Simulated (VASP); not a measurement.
K: relaxation of cell and atoms with PBEsol

Crystal: K.

```
K
1.0
    -2.61250    2.61250    2.61250
     2.61250   -2.61250    2.61250
     2.61250    2.61250   -2.61250
K
1
Cartesian
  0.0000 0.0000 0.0000
```

- Program: VASP 6.6.1
- Task: relaxation of cell and atoms
- Functional: PBEsol
- Potentials or basis: VASP PAW PBE potentials, release 64 (K_sv)
- Cutoff: 500 eV
- k mesh: 12 × 12 × 12
- Occupations: fermi-dirac, width 0.05 eV
- Spin: no spin polarisation
- Dipole correction: no
- Further INCAR settings: ALGO = Normal; EDIFF = 1e-07; IBRION = 2; EDIFFG = -0.005; NSW = 60; ISIF = 3

| Quantity | Value |
| --- | --- |
| Relaxed volume | 70.80 Å³/atom |
| Relaxed cell | a = 4.514 Å, b = 4.514 Å, c = 4.514 Å, α = 109.47°, β = 109.47°, γ = 109.47° |
| Space group after relaxing (to 0.1 Å) | Im-3m (No. 229) |
| Energy gained by relaxing | 0.0 meV/atom |
| Ionic steps | 3 |
| Pressure after relaxing | 0.0 GPa |
| Band gap on the k mesh | zero (an odd number of electrons rules out a gap without spin polarisation) |

Final structure:
```
K
1.0
    -2.60610    2.60610    2.60610
     2.60610   -2.60610    2.60610
     2.60610    2.60610   -2.60610
K
1
Direct
  0.00000 0.00000 0.00000
```

Levels at points of the mesh, in eV from the Fermi level:
| k point | band 1 | band 2 | band 3 | band 4 | band 5 | band 6 | band 7 | band 8 |
| --- | --- | --- | --- | --- | --- | --- | --- | --- |
| (0.00, 0.00, 0.00) | -31.96 | -15.46 | -15.46 | -15.46 | -2.20 | 4.34 | 4.34 | 4.34 |
| (0.50, 0.00, 0.00) | -31.95 | -15.54 | -15.49 | -15.46 | 0.45 | 0.72 | 3.19 | 4.97 |
| (0.50, 0.50, 0.50) | -31.95 | -15.52 | -15.52 | -15.52 | 1.67 | 1.67 | 3.58 | 3.58 |

Wall time 63 s on 1 thread of Intel Xeon 8481C, with other jobs on the host, peak memory 0.23 GiB.

Caveat: the PAW data sets were made with another functional, which shifts forces and pressure a little.
